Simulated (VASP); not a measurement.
# Ge: single point with PBE

Ge:

```
CELL_PARAMETERS angstrom
-1.60842 1.60842 1.87318
1.60842 -1.60842 1.87318
1.60842 1.60842 -1.87318
ATOMIC_POSITIONS crystal
Ge 0.50000 0.50000 0.00000
```

- Program: VASP 6.6.1
- Task: single point
- Functional: PBE
- Potentials or basis: VASP PAW PBE potentials, release 64 (Ge_d)
- Cutoff: 500 eV
- k mesh: 12 × 12 × 12
- Occupations: gaussian, width 0.022 eV
- Spin: no spin polarisation

```json
{
 "Pressure": "0.7 GPa",
 "Band gap on the k mesh": "zero (bands 7 and 8 overlap by 11.31 eV)"
}
```

Stress tensor (GPa, compression positive):
```
0.36 0.00 0.00
0.00 0.36 0.00
0.00 0.00 1.32
```

Levels at points of the mesh, in eV from the Fermi level:
```csv
k point,band 5,band 6,band 7,band 8,band 9,band 10
"(0.00, 0.00, 0.00)",-24.73,-13.04,8.51,8.81,8.81,13.83
"(0.50, 0.00, 0.00)",-24.70,-7.81,-5.40,5.04,7.27,10.25
"(0.50, 0.50, 0.00)",-24.69,-6.74,-4.86,3.08,4.57,7.68
"(0.50, 0.50, 0.50)",-24.70,-3.62,-2.49,0.69,0.69,4.42
```

It took 22 s on 1 thread of Intel(R) Xeon(R) Processor (Emerald Rapids), on a shared host, peak memory 0.16 GiB.
